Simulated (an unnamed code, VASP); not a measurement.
**ZrH: VASP beside the unnamed code**

```xyz
4
Lattice="3.1903 0.0000 0.0000 0.0000 3.1903 0.0000 0.1996 0.0000 4.9905" Properties=species:S:1:pos:R:3 pbc="T T T"
Zr    0.0000    1.5951    0.0000
Zr    1.6949    0.0000    2.4953
H     0.1091    0.0000    3.7441
H     0.0905    0.0000    1.2465
```

Change from the starting cell: shear of c along a, cell held, atoms relaxed: +4.0 %.

Alike in both runs: functional PBEsol; k mesh 16 × 16 × 10; occupations gaussian, width 0.1 eV; no spin polarisation.

The unnamed code relaxed the structure, and its values are those at the end. VASP's run is a single point on that final structure, the one shown.

|  | VASP | unnamed code |
| --- | --- | --- |
| version | VASP 6.6.1 | unnamed code |
| potentials or method | VASP PAW PBE potentials, release 64 (Zr_sv, H), cutoff 520 eV | scalar-relativistic, plane waves, PAW |
| valence electrons in the cell | 26 | 26 |

|  | VASP | unnamed code | unnamed code less VASP |
| --- | --- | --- | --- |
| gap on the k mesh at the Fermi level (eV) | none | none | - |
| pressure (GPa) | 0.1 | 0.0 | -0.04 |

VASP's potentials were made for PBE, not for PBEsol. A gap of «none» marks a metal or a gap that the smearing closes. The unnamed code's warnings: stress scf threshold loose.

How long it took:

|  | VASP | unnamed code |
| --- | --- | --- |
| wall time | not given | 103 s |
| run on | 1 core | 1 thread |
| processor | Intel Xeon 8259CL | Arm Neoverse V1 |
| launch command | `mpirun -np 1 vasp_std > vasp.out` | `dft run input.yaml --threads 1 --pin off --max-ram 2560MiB --backend cpu --events-out ev --progress --plain --runs-dir out` |

Each time is that of a single run on a host shared with other jobs, which can slow it. The unnamed code's time covers its whole relaxation, of 3 steps. The unnamed code was a development build.
